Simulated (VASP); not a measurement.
# Si5C2 (P6/mmm) in VASP: a series of runs

Si5C2 is run at these levels: PBE; tasks: single point, relaxation of cell and atoms.

Everything below comes from runs of VASP 6.6.1. Logs are shortened: lines on timing, memory, paths and dates and some standing lists are left out, and cuts for length are marked.

## (1) The cell of the first run

The structure is hexagonal, space group P6/mmm (No. 191). The conventional cell has a = 6.082 Å, b = 6.082 Å, c = 4.493 Å, α = 90.00°, β = 90.00°, γ = 120.00°. Si (site symmetry 6/mmm) has 2 Si at 2.25 Å within 3.0 Å. Si (site symmetry mmm) has 2 C at 1.76 Å within 2.3 Å. Within 3.1 Å of Si (site symmetry 6/mmm) lie 8 Si at 2.25 to 3.04 Å. C (site symmetry -6m2) has 3 Si at 1.76 Å within 2.3 Å.

The cell was generated, and may not be a known phase.

## (2) Single point, PBE

INCAR reads:

```
SYSTEM = Si5C2
  PREC = Accurate
  ENCUT = 600
  EDIFF = 1E-6
  ISMEAR = 0
  SIGMA = 0.2
  LREAL = .FALSE.
  LASPH = .TRUE.
  NELM = 120
  ALGO = Normal
  ISIF = 2
  LWAVE = .FALSE.
  LCHARG = .FALSE.
  GGA = PE
  NBANDS = 23
  GGA_COMPAT = .FALSE.
```

KPOINTS reads:

```
regular mesh
0
G
  4 4 3
  0 0 0
```

POSCAR reads:

```
Si5C2
1.0
    6.0816235738      0.0000000000      0.0000000000
   -3.0408117869      5.2668405112      0.0000000000
    0.0000000000      0.0000000000      4.4930334176
Si C
5 2
Direct
    0.0000000000      0.0000000000      0.0000000000
    0.5000000000      0.0000000000      0.5000000000
    0.0000000000      0.5000000000      0.5000000000
    0.5000000000      0.5000000000      0.5000000000
    0.0000000000      0.0000000000      0.5000000000
    0.3333333333      0.6666666667      0.5000000000
    0.6666666667      0.3333333333      0.5000000000
```

Potentials or basis: VASP PAW PBE potentials, release 64 (Si, C).

Run with:

```
$ cat potpaw_PBE.64/Si/POTCAR potpaw_PBE.64/C/POTCAR > POTCAR
$ mpirun -np 1 vasp_std > vasp.out
```

OUTCAR:

```text
SYSTEM = Si5C2
   PREC = Accurate
   ENCUT = 600
   EDIFF = 1E-6
   ISMEAR = 0
   LREAL = .FALSE.
   LASPH = .TRUE.
   NELM = 120
   ISIF = 2
   GGA = PE

 ion  position               nearest neighbor table
   1  0.000  0.000  0.000-   5 2.25   5 2.25
   2  0.500  0.000  0.500-   6 1.76   7 1.76   5 3.04   5 3.04   3 3.04   4 3.04   4 3.04   3 3.04

   3  0.000  0.500  0.500-   6 1.76   7 1.76   4 3.04   4 3.04   5 3.04   5 3.04   2 3.04   2 3.04

   4  0.500  0.500  0.500-   6 1.76   7 1.76   3 3.04   3 3.04   5 3.04   2 3.04   2 3.04   5 3.04

   5  0.000  0.000  0.500-   1 2.25   1 2.25   2 3.04   2 3.04   3 3.04   3 3.04   4 3.04   4 3.04

   6  0.333  0.667  0.500-   3 1.76   2 1.76   4 1.76
   7  0.667  0.333  0.500-   3 1.76   2 1.76   4 1.76

  LATTYP: Found a hexagonal cell.
 ALAT       =     6.0816235738
 C/A-ratio  =     0.7387884770

  Lattice vectors:

 A1 = (   6.0816235738,   0.0000000000,   0.0000000000)
 A2 = (  -3.0408117869,   5.2668405112,   0.0000000000)
 A3 = (   0.0000000000,   0.0000000000,   4.4930334176)

Analysis of symmetry for initial positions (statically):
=====================================================================
 Subroutine PRICEL returns:
 Original cell was already a primitive cell.

 Routine SETGRP: Setting up the symmetry group for a
 hexagonal supercell.

 Subroutine GETGRP returns: Found 24 space group operations
 (whereof 24 operations were pure point group operations)
 out of a pool of 24 trial point group operations.

The static configuration has the point symmetry D_6h.

Analysis of symmetry for dynamics (positions and initial velocities):
=====================================================================
 Subroutine PRICEL returns:
 Original cell was already a primitive cell.

 Routine SETGRP: Setting up the symmetry group for a
 hexagonal supercell.

 Subroutine GETGRP returns: Found 24 space group operations
 (whereof 24 operations were pure point group operations)
 out of a pool of 24 trial point group operations.

The dynamic configuration has the point symmetry D_6h.

 Subroutine INISYM returns: Found 24 space group operations
 (whereof 24 operations are pure point group operations),
 and found     1 'primitive' translations

[... 87 lines left out ...]
   EDIFF  = 0.1E-05   stopping-criterion for ELM
   LREAL  =      F    real-space projection
   EDIFFG = 0.1E-04   stopping-criterion for IOM
   NSW    =      0    number of steps for IOM
   IBRION =     -1    ionic relax: 0-MD 1-quasi-New 2-CG
   NFREE  =      0    steps in history (QN), initial steepest desc. (CG)
   ISIF   =      2    stress and relaxation
   ISYM   =      2    0-nonsym 1-usesym 2-fastsym
   POTIM  = 0.5000    time-step for ionic-motion
   TEBEG  =    0.0;   TEEND  =   0.0 temperature during run
   PSTRESS=    0.0 pullay stress
   NELECT =      28.0000    total number of electrons
   NUPDOWN=      -1.0000    fix difference up-down
   EMIN   =  10.00;   EMAX   =-10.00  energy-range for DOS
   EFERMI =   0.00;   METHOD = LEGACY
   ISMEAR =     0;   SIGMA  =   0.20  broadening in eV -4-tet -1-fermi 0-gaus
   EFERMI_NEDOS =   21; number of points for ismear=-14 and -15
   IALGO  =     38    algorithm
   IMIX   =      4    mixing-type and parameters
     AMIX     =   0.40;   BMIX     =  1.00
     AMIX_MAG =   1.60;   BMIX_MAG =  1.00
  volume/ion in A,a.u.               =      20.56       138.74
  Fermi-wavevector in a.u.,A,eV,Ry     =   0.948617  1.792627 12.243541  0.899875
  Thomas-Fermi vector in A             =   2.076823
   LORBIT       =      0    0 simple, 1 ext, 2 COOP (PROOUT), +10 PAW based schemes
   GGA     = PE    functional components
   LHFCALC =     F    Hartree Fock is set to
   AEXX    =    0.0000 exact exchange contribution
   IVDW    =     0    specifies the selected vdW correction
   LEPSILON=     F    determine dielectric tensor
   LRPA    =     F    only Hartree local field effects (RPA)
 non-spin polarized calculation
 Gauss-broadening in eV      SIGMA  =   0.20
  energy-cutoff  :      600.00
  volume of cell :      143.92
 maximum number of plane-waves:      4820
 NGX is ok and might be reduce to    50

 number of electron      28.0000002 magnetization

 Free energy of the ion-electron system (eV)
  ---------------------------------------------------
  ext. energy  EPLUGINS =         0.00000000
  ---------------------------------------------------
  free energy    TOTEN  =       -36.34360359 eV

  energy without entropy =      -36.28769015  energy(sigma->0) =      -36.31564687

 E-fermi :   4.3036     XC(G=0):  -8.7268

 val. band max:        4.1563149927   @ k =   0.0000   0.0000   0.3333
 cond. band min:       4.3874903892   @ k =   0.2500   0.2500   0.3333
 fundamental gap:      0.2311753965
 Fermi energy:         4.3036371673

 k-point     1 :       0.0000    0.0000    0.0000
  band No.  band energies     occupation
      1     -10.4716      2.00000
      2      -8.5880      2.00000
      3      -5.6925      2.00000
      4      -4.7951      2.00000
      5      -4.7951      2.00000
      6      -2.4105      2.00000
[... 197 lines left out ...]
     22       8.3505      0.00000
     23       8.9367      0.00000

------------------------ aborting loop because EDIFF is reached ----------------------------------------

  FORCE on cell =-STRESS in cart. coord.  units (eV):
  Direction    XX          YY          ZZ          XY          YZ          ZX
  --------------------------------------------------------------------------------------
  -------------------------------------------------------------------------------------
  Total        0.2107737      0.2107737      0.0399854      0.0000000      0.0000000      0.0000000
  in kB        2.3464846      2.3464846      0.4451460      0.0000000      0.0000000      0.0000000
  external PRESSURE =       1.7127051 kB  Pullay stress =       0.0000000 kB

 VOLUME and BASIS-vectors are now :
 -----------------------------------------------------------------------------
  energy-cutoff  :      600.00
  volume of cell :      143.92
      direct lattice vectors                 reciprocal lattice vectors
     6.081623574  0.000000000  0.000000000     0.164429776  0.094933575  0.000000000
    -3.040811787  5.266840511  0.000000000     0.000000000  0.189867151  0.000000000
     0.000000000  0.000000000  4.493033418     0.000000000  0.000000000  0.222566784

 POSITION                                       TOTAL-FORCE (eV/Angst)
 -----------------------------------------------------------------------------------
      0.00000      0.00000      0.00000         0.000000     -0.000000      0.000000
      3.04081      0.00000      2.24652         0.000000     -0.000000      0.000000
     -1.52041      2.63342      2.24652         0.000000     -0.000000      0.000000
      1.52041      2.63342      2.24652         0.000000     -0.000000      0.000000
      0.00000      0.00000      2.24652         0.000000     -0.000000      0.000000
     -0.00000      3.51123      2.24652        -0.000000      0.000000      0.000000
      3.04081      1.75561      2.24652         0.000000     -0.000000      0.000000
 -----------------------------------------------------------------------------------
    total drift:                                0.000000      0.000000      0.000000

  FREE ENERGIE OF THE ION-ELECTRON SYSTEM (eV)
  ---------------------------------------------------
  free  energy   TOTEN  =       -36.3436035890 eV

  energy  without entropy=      -36.2876901505  energy(sigma->0) =      -36.31564687
```

Wall time 34 s (1 thread of Intel Xeon 8481C, shared host); peak memory 0.28 GiB.

What came out:

| Quantity | Value |
| --- | --- |
| Free energy | -36.3436 eV |
| Pressure | 0.2 GPa |
| Band gap on the k mesh | zero (bands 14 and 15 overlap by 0.63 eV) |

Levels at points of the mesh, in eV from the Fermi level:
| k point | band 11 | band 12 | band 13 | band 14 | band 15 | band 16 | band 17 | band 18 |
| --- | --- | --- | --- | --- | --- | --- | --- | --- |
| (0.00, 0.00, 0.00) | -2.78 | -2.65 | -2.24 | -0.50 | 1.21 | 1.21 | 2.10 | 2.10 |
| (0.50, 0.00, 0.00) | -2.98 | -2.91 | -2.63 | -0.56 | 0.75 | 0.89 | 1.14 | 2.07 |

Caveat: the k points lie up to 0.47 Å⁻¹ apart, too coarse for converged energies and pressures of a metal; semilocal functionals underestimate gaps, and a narrow one can read as zero.

(Part 1 of 2 ends here.)

The gap in the log of VASP goes by the Fermi energy; the results here count the filled bands.